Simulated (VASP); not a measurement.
Here is a VASP 6.6.1 calculation.

File INCAR:

```
SYSTEM = BAs
PREC     = Accurate       ! precision mode
ENCUT    = 420            ! plane-wave cutoff, eV
EDIFF    = 1E-6           ! SCF threshold, eV
ISMEAR   = 0              ! smearing method
SIGMA    = 0.05           ! smearing width, eV
LREAL    = .FALSE.        ! projectors in reciprocal space
LASPH    = .TRUE.         ! aspherical terms in the spheres
NELM     = 120            ! most SCF steps
ALGO     = Normal         ! electronic algorithm
ISIF     = 2              ! what is computed and relaxed
LWAVE    = .FALSE.        ! write WAVECAR
LCHARG   = .TRUE.         ! write CHGCAR
LDIPOL   = .TRUE.       
IDIPOL   = 3            
DIPOL    = 0.5 0.5 0.359
GGA      = PE             ! functional
IVDW     = 12             ! dispersion correction
LELF     = .TRUE.         ! ELF
LVHAR    = .TRUE.       
LVACPOTAV= .TRUE.       
NBANDS   = 16             ! bands
GGA_COMPAT= .FALSE.      
NELMDL   = -8
```

KPOINTS

```
regular mesh
0
G
  9 9 1
  0 0 0
```

Contents of POSCAR:

```
BAs
1.0
    3.3752582386      0.0000000000      0.0000000000
   -1.6876291193      2.9230593790      0.0000000000
    0.0000000000      0.0000000000     17.5000000000
B As
2 2
Direct
    0.3333333333      0.6666666667      0.2571428571
    0.3333333333      1.1666666667      0.4617142857
    0.6666666667      0.3333333333      0.2571428571
    0.6666666667      0.8333333333      0.4617142857
```

Potentials or basis: VASP PAW PBE potentials, release 64 (B, As).

The run is started by

```sh
$ cat potpaw_PBE.64/B/POTCAR potpaw_PBE.64/As/POTCAR > POTCAR
$ mpirun -np 1 vasp_std > vasp.out
```

Q: Predict the dispersion energy per atom.

A: -0.189 eV.

Q: Estimate the band gap on the k mesh.

A: 0.71 eV.

Forces in eV/Å, atoms in the order of the input:
```
B    0.000  0.000 -0.033
B    0.000  0.000  0.033
As   0.000  0.000 -0.043
As   0.000  0.000  0.043
```

Caveat: the cell differs from its parent crystal (layers slid over each other); semilocal functionals underestimate gaps, and a narrow one can read as zero.

The PBE+D3(BJ) single point behind this (4 atoms in its input) needed 74 s (wall time) on one MPI rank of Intel Xeon 8481C. The host was shared with other jobs.
